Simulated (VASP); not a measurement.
Here is a VASP 6.6.1 calculation.

Contents of INCAR:

```
SYSTEM = Hg
ALGO = Normal
EDIFF = 1E-7
EDIFFG = -0.01
ENCUT = 500
GGA = PE
GGA_COMPAT = .False.
IBRION = 2
ISIF = 8
ISMEAR = 1
LASPH = .True.
LCHARG = .False.
LREAL = .False.
LWAVE = .False.
NELM = 120
NELMIN = 4
NSW = 60
PREC = Accurate
SIGMA = 0.05
```

KPOINTS

```
Automatic mesh
0
Gamma
  5 5 5
  0.5 0.5 0.5
```

Contents of POSCAR:

```
Hg
1.0
   -1.8767365000      1.8767365000      1.9168450000
    1.8767365000     -1.8767365000      1.9168450000
    1.8767365000      1.8767365000     -1.9168450000
Hg
1
Direct
    0.5000000000      0.5000000000      0.0000000000
```

Potentials or basis: VASP PAW PBE potentials, release 64 (Hg).

Command:

```bash
$ cat potpaw_PBE.64/Hg/POTCAR > POTCAR
$ mpirun -np 1 vasp_std > vasp.out
```

(1) What does it give for the relaxed volume?

(2) What does it give for the space group after relaxing (to 0.1 Å)?

Answers

(1) 25.36 Å³/atom.

(2) Im-3m (No. 229).

Caveat: the k points lie up to 0.48 Å⁻¹ apart in the final cell, too coarse for converged energies and pressures of a metal.

Time and hardware: the PBE cell relaxation behind this took 18 s of wall time on one MPI rank of Intel Xeon 8259CL. The host was shared with other jobs, which can slow a run.
